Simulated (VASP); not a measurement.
# Mg (P6_3/mmc) in VASP: single point with PBE

Aim: the single point of Mg with PBE.

Program: VASP 6.6.1. These are calculated values, not measurements. Logs are shortened: lines on timing, memory, paths and dates and some standing lists are left out, and cuts for length are marked.

## Step 1: The cell of the first run

Symmetry: P6_3/mmc, No. 194, hexagonal system. The conventional cell has a = 3.195 Å, b = 3.195 Å, c = 5.190 Å, α = 90.00°, β = 90.00°, γ = 120.00°. Mg (site symmetry -6m2) has 12 Mg at 3.18 to 3.19 Å within 4.2 Å.

## Step 2: Single point, PBE

INCAR reads:

```
SYSTEM = Mg
  PREC = Accurate
  ENCUT = 600
  EDIFF = 1E-6
  ISMEAR = 1
  SIGMA = 0.1
  LREAL = .FALSE.
  LASPH = .TRUE.
  NELM = 120
  ALGO = Normal
  ISIF = 2
  LWAVE = .FALSE.
  LCHARG = .FALSE.
  GGA = PE
  NBANDS = 9
  GGA_COMPAT = .FALSE.
```

KPOINTS reads:

```
Automatic mesh
0
G
  3 3 2
  0 0 0
```

POSCAR reads:

```
Mg
1.0
    3.1947340000      0.0000000000      0.0000000000
   -1.5973670000      2.7667210000      0.0000000000
    0.0000000000      0.0000000000      5.1900560000
Mg
2
Direct
    0.3333330000      0.6666670000      0.2500000000
    0.6666670000      0.3333330000      0.7500000000
```

Potentials or basis: VASP PAW PBE potentials, release 64 (Mg).

Launch:

```console
cat potpaw_PBE.64/Mg/POTCAR > POTCAR
mpirun -np 1 vasp_std > vasp.out
```

OUTCAR:

```text
SYSTEM = Mg
   PREC = Accurate
   ENCUT = 600
   EDIFF = 1E-6
   ISMEAR = 1
   LREAL = .FALSE.
   LASPH = .TRUE.
   NELM = 120
   ISIF = 2
   GGA = PE

 ion  position               nearest neighbor table
   1  0.333  0.667  0.250-   2 3.18   2 3.18   2 3.18   2 3.18   2 3.18   2 3.18
   2  0.667  0.333  0.750-   1 3.18   1 3.18   1 3.18   1 3.18   1 3.18   1 3.18

  LATTYP: Found a hexagonal cell.
 ALAT       =     3.1947340000
 C/A-ratio  =     1.6245659263

  Lattice vectors:

 A1 = (   3.1947340000,   0.0000000000,   0.0000000000)
 A2 = (  -1.5973670000,   2.7667210000,   0.0000000000)
 A3 = (   0.0000000000,   0.0000000000,   5.1900560000)

Analysis of symmetry for initial positions (statically):
=====================================================================
 Subroutine PRICEL returns:
 Original cell was already a primitive cell.

 Routine SETGRP: Setting up the symmetry group for a
 hexagonal supercell.

 Subroutine GETGRP returns: Found 24 space group operations
 (whereof 12 operations were pure point group operations)
 out of a pool of 24 trial point group operations.

The static configuration has the point symmetry D_3d.
 The point group associated with its full space group is D_6h.

Analysis of symmetry for dynamics (positions and initial velocities):
=====================================================================
 Subroutine PRICEL returns:
 Original cell was already a primitive cell.

 Routine SETGRP: Setting up the symmetry group for a
 hexagonal supercell.

 Subroutine GETGRP returns: Found 24 space group operations
 (whereof 12 operations were pure point group operations)
 out of a pool of 24 trial point group operations.

The dynamic configuration has the point symmetry D_3d.
 The point group associated with its full space group is D_6h.

 Subroutine INISYM returns: Found 24 space group operations
 (whereof 12 operations are pure point group operations),
 and found     1 'primitive' translations

----------------------------------------------------------------------------------------

                                     Primitive cell

  volume of cell :      45.8746

  direct lattice vectors                    reciprocal lattice vectors
     3.194734000  0.000000000  0.000000000     0.313015105  0.180719342  0.000000000
    -1.597367000  2.766721000  0.000000000     0.000000000  0.361438685  0.000000000
     0.000000000  0.000000000  5.190056000     0.000000000  0.000000000  0.192676148

  length of vectors
     3.194734000  3.194734171  5.190056000     0.361438704  0.361438685  0.192676148
[... 68 lines left out ...]
   ISIF   =      2    stress and relaxation
   ISYM   =      2    0-nonsym 1-usesym 2-fastsym
   POTIM  = 0.5000    time-step for ionic-motion
   TEBEG  =    0.0;   TEEND  =   0.0 temperature during run
   PSTRESS=    0.0 pullay stress
   NELECT =       4.0000    total number of electrons
   NUPDOWN=      -1.0000    fix difference up-down
   EMIN   =  10.00;   EMAX   =-10.00  energy-range for DOS
   EFERMI =   0.00;   METHOD = LEGACY
   ISMEAR =     1;   SIGMA  =   0.10  broadening in eV -4-tet -1-fermi 0-gaus
   EFERMI_NEDOS =   21; number of points for ismear=-14 and -15
   IALGO  =     38    algorithm
   IMIX   =      4    mixing-type and parameters
     AMIX     =   0.40;   BMIX     =  1.00
     AMIX_MAG =   1.60;   BMIX_MAG =  1.00
  volume/ion in A,a.u.               =      22.94       154.79
  Fermi-wavevector in a.u.,A,eV,Ry     =   0.725946  1.371838  7.170231  0.526997
  Thomas-Fermi vector in A             =   1.816795
   LORBIT       =      0    0 simple, 1 ext, 2 COOP (PROOUT), +10 PAW based schemes
   GGA     = PE    functional components
   LHFCALC =     F    Hartree Fock is set to
   AEXX    =    0.0000 exact exchange contribution
   IVDW    =     0    specifies the selected vdW correction
   LEPSILON=     F    determine dielectric tensor
   LRPA    =     F    only Hartree local field effects (RPA)
 non-spin polarized calculation
 Methfessel and Paxton  Order N= 1 SIGMA  =   0.10
  energy-cutoff  :      600.00
  volume of cell :       45.87
 maximum number of plane-waves:      1541
 NGX is ok and might be reduce to    28

 number of electron       4.0000000 magnetization

 Free energy of the ion-electron system (eV)
  ---------------------------------------------------
  ext. energy  EPLUGINS =         0.00000000
  ---------------------------------------------------
  free energy    TOTEN  =        -2.30304743 eV

  energy without entropy =       -2.29661404  energy(sigma->0) =       -2.30090297

 E-fermi :   2.9700     XC(G=0):  -8.4901

 val. band max:        2.8583314117   @ k =   0.3333   0.3333   0.5000
 cond. band min:       2.9724108651   @ k =   0.3333   0.0000   0.0000
 fundamental gap:      0.1140794534
 Fermi energy:         2.9699562088

 k-point     1 :       0.0000    0.0000    0.0000
  band No.  band energies     occupation
      1      -4.2920      2.00000
      2       0.9677      2.00000
      3       1.3819      2.00000
      4      13.5787      0.00000
      5      13.5787      0.00000
      6      13.7188      0.00000
      7      13.7188      0.00000
      8      14.4729      0.00000
      9      16.1130      0.00000
[... 49 lines left out ...]
 k-point     6 :       0.3333    0.3333    0.5000
  band No.  band energies     occupation
      1       2.8583      2.06673
      2       2.8583      2.06673
      3       3.2928     -0.00005
      4       3.2928     -0.00005
      5       4.2121     -0.00000
      6       4.2121     -0.00000
      7      13.5589      0.00000
      8      13.5591      0.00000
      9      13.7357      0.00000

------------------------ aborting loop because EDIFF is reached ----------------------------------------

  FORCE on cell =-STRESS in cart. coord.  units (eV):
  Direction    XX          YY          ZZ          XY          YZ          ZX
  --------------------------------------------------------------------------------------
  -------------------------------------------------------------------------------------
  Total        0.6729717      0.6729718     -0.8561529      0.0000000      0.0000000      0.0000000
  in kB       23.5036478     23.5036511    -29.9012827      0.0000000      0.0000000      0.0000000
  external PRESSURE =       5.7020054 kB  Pullay stress =       0.0000000 kB

 VOLUME and BASIS-vectors are now :
 -----------------------------------------------------------------------------
  energy-cutoff  :      600.00
  volume of cell :       45.87
      direct lattice vectors                 reciprocal lattice vectors
     3.194734000  0.000000000  0.000000000     0.313015105  0.180719342  0.000000000
    -1.597367000  2.766721000  0.000000000     0.000000000  0.361438685  0.000000000
     0.000000000  0.000000000  5.190056000     0.000000000  0.000000000  0.192676148

 POSITION                                       TOTAL-FORCE (eV/Angst)
 -----------------------------------------------------------------------------------
     -0.00000      1.84448      1.29751        -0.000000     -0.000000      0.000000
      1.59737      0.92224      3.89254         0.000000      0.000000      0.000000
 -----------------------------------------------------------------------------------
    total drift:                                0.000006     -0.000002      0.000000

  FREE ENERGIE OF THE ION-ELECTRON SYSTEM (eV)
  ---------------------------------------------------
  free  energy   TOTEN  =        -2.3030474337 eV

  energy  without entropy=       -2.2966140413  energy(sigma->0) =       -2.30090297
```

It took 5.2 s on 1 thread of Intel Xeon (Emerald Rapids), shared host; peak memory 0.17 GiB.

What came out:

| Property | Result |
| --- | --- |
| Free energy | -2.3030 eV |
| Pressure | 0.6 GPa |
| Band gap on the k mesh | zero (bands 2 and 3 overlap by 1.59 eV) |

Stress tensor (GPa, compression positive):
```
 2.35  0.00  0.00
 0.00  2.35  0.00
 0.00  0.00 -2.99
```

Caveat: the k points lie up to 0.76 Å⁻¹ apart, too coarse for converged energies and pressures of a metal.

The gap in the log of VASP goes by the Fermi energy; the results here count the filled bands.